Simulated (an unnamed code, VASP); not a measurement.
**Two plane-wave programs on As**

File INCAR:

```
SYSTEM = As
  PREC = Accurate
  ENCUT = 600
  EDIFF = 1E-6
  ISMEAR = 0
  SIGMA = 0.1
  LREAL = .False.
  LASPH = .True.
  NELM = 100
  ALGO = Normal
  ISIF = 3
  LWAVE = .False.
  LCHARG = .False.
  GGA = PS
  IBRION = 2
  NSW = 90
  EDIFFG = -0.04
```

Contents of KPOINTS:

```
regular mesh
0
Gamma
  6 6 6
  0 0 0
```

Contents of POSCAR:

```
As
1.0
    0.0000000000      2.8264095920      2.8264095920
    2.8264095920      0.0000000000      2.8264095920
    2.8264095920      2.8264095920      0.0000000000
As
2
Direct
    0.5000000000      0.5000000000      0.5000000000
    0.7500000000      0.7500000000      0.7500000000
```

Input for the unnamed code:

```yaml
crystal:
  lattice:
    - [0.0, 2.826409592, 2.826409592]
    - [2.826409592, 0.0, 2.826409592]
    - [2.826409592, 2.826409592, 0.0]
  atoms:
    - { symbol: As, position: [0.5, 0.5, 0.5] }
    - { symbol: As, position: [0.75, 0.75, 0.75] }
basis:
  ecutwfc: 420
kpoints:
  mp_grid: { grid: [6, 6, 6] }
hamiltonian:
  xc: pbesol
scf:
  occupations: { method: gaussian, width: 0.1 }
  lower_state_search: "off"
output:
  forces: true
  stress: true
  eigenvalues: true
relax:
  adjacent_minimum: "off"
  f_tol: 0.04
  max_steps: 70
  cell: { stress_tol: 0.4 }
```

Alike in both runs: task relaxation of cell and atoms; functional PBEsol; k mesh 6 × 6 × 6; occupations gaussian, width 0.1 eV; no spin polarisation.

|  | VASP | unnamed code |
| --- | --- | --- |
| version | VASP 6.6.1 | unnamed code |
| potentials or method | VASP PAW PBE potentials, release 64 (As), cutoff 600 eV | scalar-relativistic, plane waves, PAW |
| valence electrons in the cell | 10 | 30 |

|  | VASP | unnamed code | unnamed code less VASP |
| --- | --- | --- | --- |
| gap on the k mesh at the Fermi level, each at its own relaxed structure (eV) | none | none | - |
| relaxed volume (Å³/atom) | 27.63 | 27.43 | -0.206 |
| relaxed cell length with the largest relative difference (Å) | 4.276 | 4.265 | -0.0107 |

VASP's potentials were made for PBE, not for PBEsol. A gap of «none» marks a metal or a gap that the smearing closes. VASP's potentials hold 10 valence electrons a cell and the unnamed code's 30, so a difference there can come from the potentials and not from the codes.

Noted on VASP's run: the volume moved by over 15 %.
